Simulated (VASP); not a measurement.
# Si (P6_3/mmc) in VASP: single point with PBE

Aim: the single point of Si with PBE.

All numbers are computed with VASP 6.6.1; they aren't measurements. Logs are shortened: lines on timing, memory, paths and dates and some standing lists are left out, and cuts for length are marked.

**1. The cell of the first run**

The structure is hexagonal, space group P6_3/mmc (No. 194). The conventional cell has a = 3.851 Å, b = 3.851 Å, c = 6.365 Å, α = 90.00°, β = 90.00°, γ = 120.00°. Within 3.1 Å of Si (site symmetry 3m) lie 4 Si at 2.36 to 2.38 Å.

This isn't the form of Si at room conditions, which is diamond.

**2. Single point, PBE**

File INCAR:

```
PREC = Accurate
ENCUT = 520
EDIFF = 1E-6
ISMEAR = 0
SIGMA = 0.05
LREAL = F
LASPH = T
NELM = 80
ALGO = Normal
ISIF = 2
LWAVE = F
LCHARG = F
GGA = PE
NBANDS = 16
```

File KPOINTS:

```
regular mesh
0
Gamma
  12 12 6
```

File POSCAR:

```
Si
1.0
    3.8510822046      0.0000000000      0.0000000000
   -1.9255411023      3.3351350212      0.0000000000
    0.0000000000      0.0000000000      6.3646810974
Si
4
Direct
    0.3333333333      0.6666666667      0.0629320729
    0.6666666667      0.3333333333      0.5629320729
    0.3333333333      0.6666666667      0.4370679271
    0.6666666667      0.3333333333      0.9370679271
```

Potentials or basis: VASP PAW PBE potentials, release 64 (Si).

Launch:

```sh
$ cat potpaw_PBE.64/Si/POTCAR > POTCAR
$ mpirun -np 1 vasp_std > vasp.out
```

OUTCAR:

```text
PREC = Accurate
   ENCUT = 520
   EDIFF = 1E-6
   ISMEAR = 0
   LREAL = F
   LASPH = T
   NELM = 80
   ISIF = 2
   GGA = PE

 ion  position               nearest neighbor table
   1  0.333  0.667  0.063-   4 2.36   4 2.36   4 2.36   3 2.38
   2  0.667  0.333  0.563-   3 2.36   3 2.36   3 2.36   4 2.38
   3  0.333  0.667  0.437-   2 2.36   2 2.36   2 2.36   1 2.38
   4  0.667  0.333  0.937-   1 2.36   1 2.36   1 2.36   2 2.38

  LATTYP: Found a hexagonal cell.
 ALAT       =     3.8510822046
 C/A-ratio  =     1.6526993607

  Lattice vectors:

 A1 = (   3.8510822046,   0.0000000000,   0.0000000000)
 A2 = (  -1.9255411023,   3.3351350212,   0.0000000000)
 A3 = (   0.0000000000,   0.0000000000,   6.3646810974)

Analysis of symmetry for initial positions (statically):
=====================================================================
 Subroutine PRICEL returns:
 Original cell was already a primitive cell.

 Routine SETGRP: Setting up the symmetry group for a
 hexagonal supercell.

 Subroutine GETGRP returns: Found 24 space group operations
 (whereof 12 operations were pure point group operations)
 out of a pool of 24 trial point group operations.

The static configuration has the point symmetry D_3d.
 The point group associated with its full space group is D_6h.

Analysis of symmetry for dynamics (positions and initial velocities):
=====================================================================
 Subroutine PRICEL returns:
 Original cell was already a primitive cell.

 Routine SETGRP: Setting up the symmetry group for a
 hexagonal supercell.

 Subroutine GETGRP returns: Found 24 space group operations
 (whereof 12 operations were pure point group operations)
 out of a pool of 24 trial point group operations.

The dynamic configuration has the point symmetry D_3d.
 The point group associated with its full space group is D_6h.

 Subroutine INISYM returns: Found 24 space group operations
 (whereof 12 operations are pure point group operations),
 and found     1 'primitive' translations

----------------------------------------------------------------------------------------

                                     Primitive cell

  volume of cell :      81.7472

  direct lattice vectors                    reciprocal lattice vectors
     3.851082205  0.000000000  0.000000000     0.259667269  0.149918968  0.000000000
    -1.925541102  3.335135021  0.000000000     0.000000000  0.299837936  0.000000000
     0.000000000  0.000000000  6.364681097     0.000000000  0.000000000  0.157117063

  length of vectors
     3.851082205  3.851082205  6.364681097     0.299837936  0.299837936  0.157117063

  position of ions in fractional coordinates (direct lattice)
     0.333333333  0.666666667  0.062932073
     0.666666667  0.333333333  0.562932073
     0.333333333  0.666666667  0.437067927
     0.666666667  0.333333333  0.937067927

  ion indices of the primitive-cell ions
   primitive index   ion index
                 1           1
                 2           2
                 3           3
                 4           4

----------------------------------------------------------------------------------------

 KPOINTS: regular mesh

Automatic generation of k-mesh.
 Grid dimensions read from file:
 generate k-points for:   12   12    6

 Generating k-lattice:

  Cartesian coordinates                     Fractional coordinates (reciprocal lattice)
     0.021638939  0.012493247  0.000000000     0.083333333  0.000000000  0.000000000
     0.000000000  0.024986495  0.000000000     0.000000000  0.083333333  0.000000000
     0.000000000  0.000000000  0.026186177     0.000000000  0.000000000  0.166666667

  Length of vectors
     0.024986495  0.024986495  0.026186177

  Shift w.r.t. Gamma in fractional coordinates (k-lattice)
     0.000000000  0.000000000  0.000000000

 Subroutine IBZKPT returns following result:
 ===========================================

 Found     76 irreducible k-points:

 Following reciprocal coordinates:
            Coordinates               Weight
  0.000000  0.000000  0.000000      1.000000
  0.083333  0.000000  0.000000      6.000000
  0.166667  0.000000  0.000000      6.000000
  0.250000  0.000000  0.000000      6.000000
  0.333333  0.000000  0.000000      6.000000
  0.416667 -0.000000  0.000000      6.000000
[... 16 lines left out ...]
  0.250000  0.000000  0.166667     12.000000
  0.333333  0.000000  0.166667     12.000000
 [... further k-points ...]
   k-points           NKPTS =     76   k-points in BZ     NKDIM =     76   number of bands    NBANDS=     16
   number of dos      NEDOS =    301   number of ions     NIONS =      4
   total plane-waves  NPLWV =  43200
   dimension x,y,z NGX =    30 NGY =   30 NGZ =   48
   dimension x,y,z NGXF=    60 NGYF=   60 NGZF=   96
   ions per type =               4
   NGX,Y,Z   is equivalent  to a cutoff of  12.95, 12.95, 12.54 a.u.
   NGXF,Y,Z  is equivalent  to a cutoff of  25.90, 25.90, 25.08 a.u.
 SYSTEM =  unknown system
   PREC   = accura    normal or accurate (medium, high low for compatibility)
   ISTART =      0    job   : 0-new  1-cont  2-samecut
   ICHARG =      2    charge: 1-file 2-atom 10-const
   ISPIN  =      1    spin polarized calculation?
   LNONCOLLINEAR =      F non collinear calculations
   LSORBIT =      F    spin-orbit coupling
   LASPH  =      T    aspherical Exc in radial PAW
   ENCUT  =  520.0 eV  38.22 Ry    6.18 a.u.   7.16  7.16 11.83*2*pi/ulx,y,z
   NELM   =     80;   NELMIN=  2; NELMDL= -5     # of ELM steps
   EDIFF  = 0.1E-05   stopping-criterion for ELM
   LREAL  =      F    real-space projection
   EDIFFG = 0.1E-04   stopping-criterion for IOM
   NSW    =      0    number of steps for IOM
   IBRION =     -1    ionic relax: 0-MD 1-quasi-New 2-CG
   NFREE  =      0    steps in history (QN), initial steepest desc. (CG)
   ISIF   =      2    stress and relaxation
   ISYM   =      2    0-nonsym 1-usesym 2-fastsym
   POTIM  = 0.5000    time-step for ionic-motion
   TEBEG  =    0.0;   TEEND  =   0.0 temperature during run
   PSTRESS=    0.0 pullay stress
   NELECT =      16.0000    total number of electrons
   NUPDOWN=      -1.0000    fix difference up-down
   EMIN   =  10.00;   EMAX   =-10.00  energy-range for DOS
   EFERMI =   0.00;   METHOD = LEGACY
   ISMEAR =     0;   SIGMA  =   0.05  broadening in eV -4-tet -1-fermi 0-gaus
   EFERMI_NEDOS =   21; number of points for ismear=-14 and -15
   IALGO  =     38    algorithm
   IMIX   =      4    mixing-type and parameters
     AMIX     =   0.40;   BMIX     =  1.00
     AMIX_MAG =   1.60;   BMIX_MAG =  1.00
  volume/ion in A,a.u.               =      20.44       137.91
  Fermi-wavevector in a.u.,A,eV,Ry     =   0.950511  1.796206 12.292475  0.903471
  Thomas-Fermi vector in A             =   2.078895
   LORBIT       =      0    0 simple, 1 ext, 2 COOP (PROOUT), +10 PAW based schemes
   GGA     = PE    functional components
   LHFCALC =     F    Hartree Fock is set to
   AEXX    =    0.0000 exact exchange contribution
   IVDW    =     0    specifies the selected vdW correction
   LEPSILON=     F    determine dielectric tensor
   LRPA    =     F    only Hartree local field effects (RPA)
 non-spin polarized calculation
 Gauss-broadening in eV      SIGMA  =   0.05
  energy-cutoff  :      520.00
  volume of cell :       81.75
 maximum number of plane-waves:      2220
 NGX is ok and might be reduce to    30

 number of electron      16.0000001 magnetization

 Free energy of the ion-electron system (eV)
  ---------------------------------------------------
  ext. energy  EPLUGINS =         0.00000000
  ---------------------------------------------------
  free energy    TOTEN  =       -21.65522220 eV

  energy without entropy =      -21.65522220  energy(sigma->0) =      -21.65522220

 E-fermi :   6.0785     XC(G=0):  -9.3242

 val. band max:        5.8642654056   @ k =   0.0000   0.0000   0.0000
 cond. band min:       6.3171287574   @ k =   0.5000   0.0000   0.0000
 fundamental gap:      0.4528633518
 Fermi energy:         6.0784885803

 k-point     1 :       0.0000    0.0000    0.0000
  band No.  band energies     occupation
      1      -6.2117      2.00000
      2      -3.9671      2.00000
      3      -1.2627      2.00000
      4       4.3718      2.00000
      5       4.3718      2.00000
      6       5.5292      2.00000
[... 8 lines left out ...]
     15      10.0227      0.00000
     16      11.8083      0.00000

 k-point     2 :       0.0833    0.0000    0.0000
  band No.  band energies     occupation
      1      -6.1319      2.00000
      2      -3.8855      2.00000
      3      -1.2216      2.00000
      4       3.6894      2.00000
      5       4.2057      2.00000
      6       5.2369      2.00000
[... 8 lines left out ...]
     15      10.3288      0.00000
     16      11.3081      0.00000

 k-point     3 :       0.1667    0.0000    0.0000
  band No.  band energies     occupation
      1      -5.8946      2.00000
      2      -3.6425      2.00000
      3      -1.1266      2.00000
      4       2.5230      2.00000
      5       3.8362      2.00000
      6       4.0141      2.00000
[... 8 lines left out ...]
     15      11.1366      0.00000
     16      11.4557      0.00000

 k-point     4 :       0.2500    0.0000    0.0000
  band No.  band energies     occupation
      1      -5.5074      2.00000
      2      -3.2444      2.00000
      3      -1.1040      2.00000
      4       1.5169      2.00000
      5       2.7145      2.00000
      6       3.4458      2.00000
[... 8 lines left out ...]
     15      11.9289      0.00000
     16      12.2695      0.00000
[... 324 lines left out ...]
 k-point    22 :       0.1667    0.0000    0.1667
  band No.  band energies     occupation
      1      -5.8063      2.00000
      2      -3.9642      2.00000
      3      -0.6572      2.00000
      4       2.6191      2.00000
      5       3.6037      2.00000
      6       3.9074      2.00000
[... 8 lines left out ...]
     15      11.0260      0.00000
     16      11.3821      0.00000

 k-point    23 :       0.2500    0.0000    0.1667
  band No.  band energies     occupation
      1      -5.4198      2.00000
      2      -3.5781      2.00000
      3      -0.6802      2.00000
      4       1.6683      2.00000
      5       2.3885      2.00000
      6       3.5181      2.00000
[... 8 lines left out ...]
     15      11.9453      0.00000
     16      12.1749      0.00000

 k-point    24 :       0.3333    0.0000    0.1667
  band No.  band energies     occupation
      1      -4.9042      2.00000
      2      -3.0736      2.00000
      3      -1.0999      2.00000
      4       1.1846      2.00000
      5       1.3417      2.00000
      6       3.2032      2.00000
[... 8 lines left out ...]
     15      12.9705      0.00000
     16      12.9900      0.00000

 [... further k-points ...]

------------------------ aborting loop because EDIFF is reached ----------------------------------------

  FORCE on cell =-STRESS in cart. coord.  units (eV):
  Direction    XX          YY          ZZ          XY          YZ          ZX
  --------------------------------------------------------------------------------------
  -------------------------------------------------------------------------------------
  Total       -0.0274262     -0.0274262     -0.0262647      0.0000000      0.0000000      0.0000000
  in kB       -0.5375303     -0.5375303     -0.5147668      0.0000000      0.0000000      0.0000000
  external PRESSURE =      -0.5299425 kB  Pullay stress =       0.0000000 kB

 VOLUME and BASIS-vectors are now :
 -----------------------------------------------------------------------------
  energy-cutoff  :      520.00
  volume of cell :       81.75
      direct lattice vectors                 reciprocal lattice vectors
     3.851082205  0.000000000  0.000000000     0.259667269  0.149918968  0.000000000
    -1.925541102  3.335135021  0.000000000     0.000000000  0.299837936  0.000000000
     0.000000000  0.000000000  6.364681097     0.000000000  0.000000000  0.157117063

 POSITION                                       TOTAL-FORCE (eV/Angst)
 -----------------------------------------------------------------------------------
     -0.00000      2.22342      0.40054        -0.000000     -0.000000      0.000152
      1.92554      1.11171      3.58288        -0.000000      0.000000      0.000152
     -0.00000      2.22342      2.78180         0.000000      0.000000     -0.000152
      1.92554      1.11171      5.96414         0.000000     -0.000000     -0.000152
 -----------------------------------------------------------------------------------
    total drift:                               -0.000000      0.000000     -0.000000

  FREE ENERGIE OF THE ION-ELECTRON SYSTEM (eV)
  ---------------------------------------------------
  free  energy   TOTEN  =       -21.6552221966 eV

  energy  without entropy=      -21.6552221966  energy(sigma->0) =      -21.65522220
```

Run time: 42 s. Hardware: 1 thread of Intel Xeon 6975P-C (Granite Rapids), shared host; peak memory 0.23 GiB.

What came out:

```yaml
Free_energy: -21.6552 eV
Pressure: -0.1 GPa
Band_gap_on_the_k_mesh: 0.45 eV (least direct gap 0.99 eV)
```

A k mesh can miss the band edges.
